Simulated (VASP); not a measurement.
# PtICl: single point with PBE

The system is PtICl.

```
Pt I Cl
1.0
     5.42669    0.00000    0.00000
    -2.71334    4.69965    0.00000
     0.00000    0.00000    9.81423
Pt I Cl
2 2 2
Direct
  0.00000 0.00000 0.17658
  0.00000 0.00000 0.67658
  0.00000 0.00000 0.42616
  0.00000 0.00000 0.92616
  0.33333 0.66667 0.93876
  0.66667 0.33333 0.43876
```

The cell was generated, and may not be a known phase.

```
Program             : VASP 6.6.1
Task                : single point
Functional          : PBE
Potentials or basis : VASP PAW PBE potentials, release 64 (Pt, I, Cl)
Cutoff              : 500 eV
k mesh              : 3 × 3 × 2
Occupations         : gaussian, width 0.15 eV
Spin                : no spin polarisation
```

- Pressure: 0.0 GPa
- Largest force: 0.029 eV/Å
- Band gap on the k mesh: zero (bands 24 and 25 overlap by 0.03 eV)

Forces on the atoms (eV/Å):
```
Pt   0.000  0.000  0.015
Pt   0.000  0.000  0.015
I    0.000  0.000  0.014
I    0.000  0.000  0.014
Cl   0.000  0.000 -0.029
Cl   0.000  0.000 -0.029
```

Levels at points of the mesh, in eV from the Fermi level:
| k point | band 22 | band 23 | band 24 | band 25 | band 26 | band 27 |
| --- | --- | --- | --- | --- | --- | --- |
| (0.00, 0.00, 0.00) | -0.46 | -0.46 | -0.07 | 0.63 | 0.63 | 0.95 |
| (0.00, 0.00, 0.50) | -0.35 | -0.10 | -0.10 | -0.10 | -0.10 | 3.62 |

Run time: 85 s on 1 thread of Intel(R) Xeon(R) Processor (Emerald Rapids), with other jobs on the host, peak memory 0.35 GiB.

Caveat: the k points lie up to 0.45 Å⁻¹ apart; spin-orbit coupling is left out, which moves the levels of the heavy elements.
